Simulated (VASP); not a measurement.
# Sb (Im-3m) in VASP: relaxation of cell and atoms with PBEsol

Aim: the relaxation of cell and atoms of Sb with PBEsol.

All numbers are computed with VASP 6.6.1; they aren't measurements. Logs are shortened: lines on timing, memory, paths and dates and some standing lists are left out, and cuts for length are marked.

## Step 1: The cell of the first run

It takes space group Im-3m (No. 229, cubic). The conventional cell has a = 3.506 Å, b = 3.506 Å, c = 3.506 Å, α = 90.00°, β = 90.00°, γ = 90.00°. Sb (site symmetry m-3m) has 14 Sb at 3.04 to 3.51 Å within 4.0 Å.

This isn't the form of Sb at room conditions, which is rhombohedral.

## Step 2: Relaxation of cell and atoms, PBEsol, target pressure 21 GPa, at which the enthalpy is minimised

Contents of INCAR:

```
PREC = Accurate
ENCUT = 500
EDIFF = 1E-7
ISMEAR = -1
SIGMA = 0.08
LREAL = False
LASPH = True
NELM = 120
ALGO = Normal
ISIF = 3
LWAVE = False
LCHARG = False
GGA = PS
IBRION = 2
NSW = 60
EDIFFG = -0.005
PSTRESS = 210.0
GGA_COMPAT = False
NELMIN = 4
```

Contents of KPOINTS:

```
Automatic mesh
0
Gamma
  15 15 15
```

Contents of POSCAR:

```
Sb
1.0
   -1.7527711802      1.7527711802      1.7527711802
    1.7527711802     -1.7527711802      1.7527711802
    1.7527711802      1.7527711802     -1.7527711802
Sb
1
Direct
    0.0000000000      0.0000000000      0.0000000000
```

Potentials or basis: VASP PAW PBE potentials, release 64 (Sb).

On the command line:

```console
cat potpaw_PBE.64/Sb/POTCAR > POTCAR
mpirun -np 1 vasp_std > vasp.out
```

OUTCAR:

```text
PREC = Accurate
   ENCUT = 500
   EDIFF = 1E-7
   ISMEAR = -1
   LREAL = False
   LASPH = True
   NELM = 120
   ISIF = 3
   GGA = PS
   IBRION = 2
   NSW = 60
   EDIFFG = -0.005
   PSTRESS = 210.0
   NELMIN = 4

 ion  position               nearest neighbor table
   1  0.000  0.000  0.000-

  LATTYP: Found a body centered cubic cell.
 ALAT       =     3.5055423604

  Lattice vectors:

 A1 = (  -1.7527711802,   1.7527711802,   1.7527711802)
 A2 = (   1.7527711802,  -1.7527711802,   1.7527711802)
 A3 = (   1.7527711802,   1.7527711802,  -1.7527711802)

Analysis of symmetry for initial positions (statically):
=====================================================================
 Subroutine PRICEL returns:
 Original cell was already a primitive cell.

 Routine SETGRP: Setting up the symmetry group for a
 body centered cubic supercell.

 Subroutine GETGRP returns: Found 48 space group operations
 (whereof 48 operations were pure point group operations)
 out of a pool of 48 trial point group operations.

The static configuration has the point symmetry O_h .

Analysis of symmetry for dynamics (positions and initial velocities):
=====================================================================
 Subroutine PRICEL returns:
 Original cell was already a primitive cell.

 Routine SETGRP: Setting up the symmetry group for a
 body centered cubic supercell.

 Subroutine GETGRP returns: Found 48 space group operations
 (whereof 48 operations were pure point group operations)
 out of a pool of 48 trial point group operations.

The dynamic configuration has the point symmetry O_h .

 Subroutine INISYM returns: Found 48 space group operations
 (whereof 48 operations are pure point group operations),
 and found     1 'primitive' translations

----------------------------------------------------------------------------------------

                                     Primitive cell

  volume of cell :      21.5395

  direct lattice vectors                    reciprocal lattice vectors
    -1.752771180  1.752771180  1.752771180     0.000000000  0.285262563  0.285262563
     1.752771180 -1.752771180  1.752771180     0.285262563  0.000000000  0.285262563
     1.752771180  1.752771180 -1.752771180     0.285262563  0.285262563  0.000000000

  length of vectors
     3.035888738  3.035888738  3.035888738     0.403422186  0.403422186  0.403422186

  position of ions in fractional coordinates (direct lattice)
     0.000000000  0.000000000  0.000000000

  ion indices of the primitive-cell ions
   primitive index   ion index
                 1           1

----------------------------------------------------------------------------------------

 KPOINTS: Automatic mesh

Automatic generation of k-mesh.
 Grid dimensions read from file:
 generate k-points for:   15   15   15

 Generating k-lattice:

  Cartesian coordinates                     Fractional coordinates (reciprocal lattice)
     0.000000000  0.019017504  0.019017504     0.066666667  0.000000000  0.000000000
     0.019017504  0.000000000  0.019017504     0.000000000  0.066666667  0.000000000
     0.019017504  0.019017504  0.000000000     0.000000000  0.000000000  0.066666667

  Length of vectors
     0.026894812  0.026894812  0.026894812

  Shift w.r.t. Gamma in fractional coordinates (k-lattice)
     0.000000000  0.000000000  0.000000000

 Subroutine IBZKPT returns following result:
 ===========================================

 Found    120 irreducible k-points:

 Following reciprocal coordinates:
            Coordinates               Weight
  0.000000  0.000000  0.000000      1.000000
  0.066667  0.000000  0.000000     12.000000
  0.133333  0.000000  0.000000     12.000000
  0.200000  0.000000  0.000000     12.000000
  0.266667  0.000000  0.000000     12.000000
  0.333333  0.000000  0.000000     12.000000
[... 16 lines left out ...]
  0.333333  0.200000  0.000000     48.000000
  0.400000  0.200000 -0.000000     24.000000
 [... further k-points ...]
   k-points           NKPTS =    120   k-points in BZ     NKDIM =    120   number of bands    NBANDS=      6
   number of dos      NEDOS =    301   number of ions     NIONS =      1
   total plane-waves  NPLWV =  13824
   dimension x,y,z NGX =    24 NGY =   24 NGZ =   24
   dimension x,y,z NGXF=    48 NGYF=   48 NGZF=   48
   ions per type =               1
   NGX,Y,Z   is equivalent  to a cutoff of  13.14, 13.14, 13.14 a.u.
   NGXF,Y,Z  is equivalent  to a cutoff of  26.28, 26.28, 26.28 a.u.
 SYSTEM =  unknown system
   PREC   = accura    normal or accurate (medium, high low for compatibility)
   ISTART =      0    job   : 0-new  1-cont  2-samecut
   ICHARG =      2    charge: 1-file 2-atom 10-const
   ISPIN  =      1    spin polarized calculation?
   LNONCOLLINEAR =      F non collinear calculations
   LSORBIT =      F    spin-orbit coupling
   LASPH  =      T    aspherical Exc in radial PAW
   ENCUT  =  500.0 eV  36.75 Ry    6.06 a.u.   5.54  5.54  5.54*2*pi/ulx,y,z
   NELM   =    120;   NELMIN=  4; NELMDL= -5     # of ELM steps
   EDIFF  = 0.1E-06   stopping-criterion for ELM
   LREAL  =      F    real-space projection
   EDIFFG = -.5E-02   stopping-criterion for IOM
   NSW    =     60    number of steps for IOM
   IBRION =      2    ionic relax: 0-MD 1-quasi-New 2-CG
   NFREE  =      1    steps in history (QN), initial steepest desc. (CG)
   ISIF   =      3    stress and relaxation
   ISYM   =      2    0-nonsym 1-usesym 2-fastsym
   POTIM  = 0.5000    time-step for ionic-motion
   TEBEG  =    0.0;   TEEND  =   0.0 temperature during run
   PSTRESS=  210.0 pullay stress
   NELECT =       5.0000    total number of electrons
   NUPDOWN=      -1.0000    fix difference up-down
   EMIN   =  10.00;   EMAX   =-10.00  energy-range for DOS
   EFERMI =   0.00;   METHOD = LEGACY
   ISMEAR =    -1;   SIGMA  =   0.08  broadening in eV -4-tet -1-fermi 0-gaus
   EFERMI_NEDOS =   21; number of points for ismear=-14 and -15
   IALGO  =     38    algorithm
   IMIX   =      4    mixing-type and parameters
     AMIX     =   0.40;   BMIX     =  1.00
     AMIX_MAG =   1.60;   BMIX_MAG =  1.00
  volume/ion in A,a.u.               =      21.54       145.36
  Fermi-wavevector in a.u.,A,eV,Ry     =   1.006127  1.901305 13.773072  1.012292
  Thomas-Fermi vector in A             =   2.138850
   LORBIT       =      0    0 simple, 1 ext, 2 COOP (PROOUT), +10 PAW based schemes
   GGA     = PS    functional components
   LHFCALC =     F    Hartree Fock is set to
   AEXX    =    0.0000 exact exchange contribution
   IVDW    =     0    specifies the selected vdW correction
   LEPSILON=     F    determine dielectric tensor
   LRPA    =     F    only Hartree local field effects (RPA)
 conjugate gradient relaxation of ions
 non-spin polarized calculation
  energy-cutoff  :      500.00
  volume of cell :       21.54
 maximum number of plane-waves:       564
 NGX is ok and might be reduce to    24

--------------------------------------- Ionic step        1  -------------------------------------------

 number of electron       5.0000000 magnetization

 Free energy of the ion-electron system (eV)
  ---------------------------------------------------
  ext. energy  EPLUGINS =         0.00000000
  ---------------------------------------------------
  free energy    TOTEN  =        -4.16532610 eV

  energy without entropy =       -4.15274853  energy(sigma->0) =       -4.15903731

------------------------ aborting loop because EDIFF is reached ----------------------------------------

  FORCE on cell =-STRESS in cart. coord.  units (eV):
  Direction    XX          YY          ZZ          XY          YZ          ZX
  --------------------------------------------------------------------------------------
  -------------------------------------------------------------------------------------
  Total        2.6671900      2.6671900      2.6671900      0.0000000      0.0000000     -0.0000000
  in kB      198.3941523    198.3941523    198.3941523      0.0000000      0.0000000     -0.0000000
  external PRESSURE =     -11.6058477 kB  Pullay stress =     210.0000000 kB

 VOLUME and BASIS-vectors are now :
 -----------------------------------------------------------------------------
  energy-cutoff  :      500.00
  volume of cell :       21.54
      direct lattice vectors                 reciprocal lattice vectors
    -1.752771180  1.752771180  1.752771180     0.000000000  0.285262563  0.285262563
     1.752771180 -1.752771180  1.752771180     0.285262563  0.000000000  0.285262563
     1.752771180  1.752771180 -1.752771180     0.285262563  0.285262563  0.000000000
[... 44 lines left out ...]
  FREE ENERGIE OF THE ION-ELECTRON SYSTEM (eV)
  ---------------------------------------------------
  free  energy   TOTEN  =        -4.1002749022 eV

  energy  without entropy=       -4.0879474137  energy(sigma->0) =       -4.09411116

  enthalpy is  TOTEN    =        -1.3403312103 eV   P V=        2.7599436919

--------------------------------------- Ionic step        3  -------------------------------------------

 number of electron       5.0000000 magnetization

 Free energy of the ion-electron system (eV)
  ---------------------------------------------------
  ext. energy  EPLUGINS =         0.00000000
  ---------------------------------------------------
  free energy    TOTEN  =        -4.14459098 eV

  energy without entropy =       -4.13207634  energy(sigma->0) =       -4.13833366

 E-fermi :  11.6448     XC(G=0): -11.3590

 val. band max:       11.6311037278   @ k =  -0.2667   0.3333   0.2000
 cond. band min:      11.6690094236   @ k =  -0.2667   0.2667   0.2000
 fundamental gap:      0.0379056958
 Fermi energy:        11.6447981070

 k-point     1 :       0.0000    0.0000    0.0000
  band No.  band energies     occupation
      1      -3.2677      2.00000
      2      19.1888      0.00000
      3      19.1888      0.00000
      4      19.1888      0.00000
      5      23.2103      0.00000
      6      23.2103      0.00000

 k-point     2 :       0.0667    0.0000    0.0000
  band No.  band energies     occupation
      1      -3.1528      2.00000
      2      18.1603      0.00000
      3      18.6768      0.00000
      4      19.0248      0.00000
      5      22.1795      0.00000
      6      22.2439      0.00000
[... 181 lines left out ...]
 k-point    23 :       0.3333    0.2000    0.0000
  band No.  band energies     occupation
      1       2.1502      2.00000
      2       6.2702      2.00000
      3       9.9464      2.00000
      4      14.7726      0.00000
      5      20.7629      0.00000
      6      23.2806      0.00000

 k-point    24 :       0.4000    0.2000   -0.0000
  band No.  band energies     occupation
      1       2.9517      2.00000
      2       5.2848      2.00000
      3       9.7886      2.00000
      4      14.6715      0.00000
      5      20.6897      0.00000
      6      23.9385      0.00000

 [... further k-points ...]

------------------------ aborting loop because EDIFF is reached ----------------------------------------

  FORCE on cell =-STRESS in cart. coord.  units (eV):
  Direction    XX          YY          ZZ          XY          YZ          ZX
  --------------------------------------------------------------------------------------
  -------------------------------------------------------------------------------------
  Total        2.8021781      2.8021781      2.8021781     -0.0000000      0.0000000      0.0000000
  in kB      210.0220042    210.0220042    210.0220042     -0.0000000      0.0000000      0.0000000
  external PRESSURE =       0.0220042 kB  Pullay stress =     210.0000000 kB

 VOLUME and BASIS-vectors are now :
 -----------------------------------------------------------------------------
  energy-cutoff  :      500.00
  volume of cell :       21.38
      direct lattice vectors                 reciprocal lattice vectors
    -1.748345170  1.748345170  1.748345170     0.000000000  0.285984718  0.285984718
     1.748345170 -1.748345170  1.748345170     0.285984718  0.000000000  0.285984718
     1.748345170  1.748345170 -1.748345170     0.285984718  0.285984718  0.000000000

 POSITION                                       TOTAL-FORCE (eV/Angst)
 -----------------------------------------------------------------------------------
      0.00000      0.00000      0.00000        -0.000000      0.000000      0.000000
 -----------------------------------------------------------------------------------
    total drift:                                0.000000     -0.000000     -0.000000

  FREE ENERGIE OF THE ION-ELECTRON SYSTEM (eV)
  ---------------------------------------------------
  free  energy   TOTEN  =        -4.1445909815 eV

  energy  without entropy=       -4.1320763416  energy(sigma->0) =       -4.13833366

  enthalpy is  TOTEN    =        -1.3427064200 eV   P V=        2.8018845615

 reached required accuracy - stopping structural energy minimisation
```

Run time: 18 s. Hardware: 1 thread of Intel Xeon (Emerald Rapids), shared host; peak memory 0.15 GiB.

What came out:

```
Free energy                                                : -4.1446 eV
Relaxed volume                                             : 21.38 Å³/atom
Relaxed cell                                               : a = 3.028 Å, b = 3.028 Å, c = 3.028 Å, α = 109.47°, β = 109.47°, γ = 109.47°
Space group after relaxing (to 0.1 Å)                      : Im-3m (No. 229)
Energy change on relaxing (the run minimises the enthalpy) : +20.7 meV/atom
Ionic steps                                                : 3
Pressure after relaxing                                    : 21.0 GPa
Band gap on the k mesh                                     : zero (an odd number of electrons rules out a gap without spin polarisation)
```

The path:
```tsv
step	energy change (eV)	largest force (eV/Å)	pressure (GPa)	volume (Å³)
1	0.0000	0.0000	19.84	21.54
2	0.0651	0.0000	23.42	21.06
3	0.0207	0.0000	21.00	21.38
```

Final structure:
```
Sb
1.0
    -1.74835    1.74835    1.74835
     1.74835   -1.74835    1.74835
     1.74835    1.74835   -1.74835
Sb
1
Cartesian
  0.0000 0.0000 0.0000
```

Caveat: the cell is relaxed towards a set pressure, so the run minimises the enthalpy, not the energy; the PAW data sets were made with another functional, which shifts forces and pressure a little; spin-orbit coupling is left out, which moves the levels of the heavy elements; an odd number of electrons without spin polarisation forces a metal; a magnetic or distorted state may lie lower.

The gap in the log of VASP goes by the Fermi energy; the results here count the filled bands.